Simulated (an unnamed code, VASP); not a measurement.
**CdSe: VASP beside the unnamed code**

```
CELL_PARAMETERS angstrom
-0.34083 3.40826 3.09841
3.09841 -0.34083 3.09841
2.75759 3.06743 0.00000
ATOMIC_POSITIONS crystal
Cd 0.00000 0.00000 0.00000
Se 0.75000 0.75000 0.75000
```

Change from the starting cell: engineering shear strain xz -0.2200, normal strain along z +0.1000.

Alike in both runs: task single point; functional PBE; k mesh 10 × 10 × 10; occupations gaussian, width 0.05 eV; no spin polarisation.

|  | VASP | unnamed code |
| --- | --- | --- |
| version | VASP 6.6.1 | unnamed code |
| potentials or method | VASP PAW PBE potentials, release 64 (Cd, Se) | scalar-relativistic, plane waves, PAW |
| plane-wave cutoff (eV) | 520 | 420 |
| valence electrons in the cell | 18 | 36 |

```tsv
	VASP	unnamed code	unnamed code less VASP
gap on the k mesh at the Fermi level (eV)	0.35	0.36	+0.006
least direct gap on the mesh (eV)	0.35	0.36	+0.006
pressure (GPa)	-0.9	-1.1	-0.21
traceless stress, the component that is largest in VASP (GPa)	5.59	5.44	-0.146
rms of the force components (eV/Å)	0.363	0.341	-0.0213
```

Atom by atom the forces differ by 0.021 eV/Å (rms over components). With one functional, cell and mesh, what is left measures potentials, basis and numerics. VASP's potentials hold 18 valence electrons a cell and the unnamed code's 36, so a difference there can come from the potentials and not from the codes.

Time and hardware:

|  | VASP | unnamed code |
| --- | --- | --- |
| wall time | not given | 19 s |
| run on | 1 core | 1 thread |
| processor | AMD EPYC 9R45 (Zen 5) | Intel Xeon 6975P-C (Granite Rapids) |
| launch command | `mpirun -np 1 vasp_std > vasp.out` | `dft run input.yaml --threads 1 --pin off --max-ram 2048MiB --backend cpu --events-out ev --progress --plain --runs-dir out` |

Each run was timed once on a host shared with other jobs, which can slow it. A time includes anything else that the run computed. The unnamed code was a development build. These times show the scale of the cost.
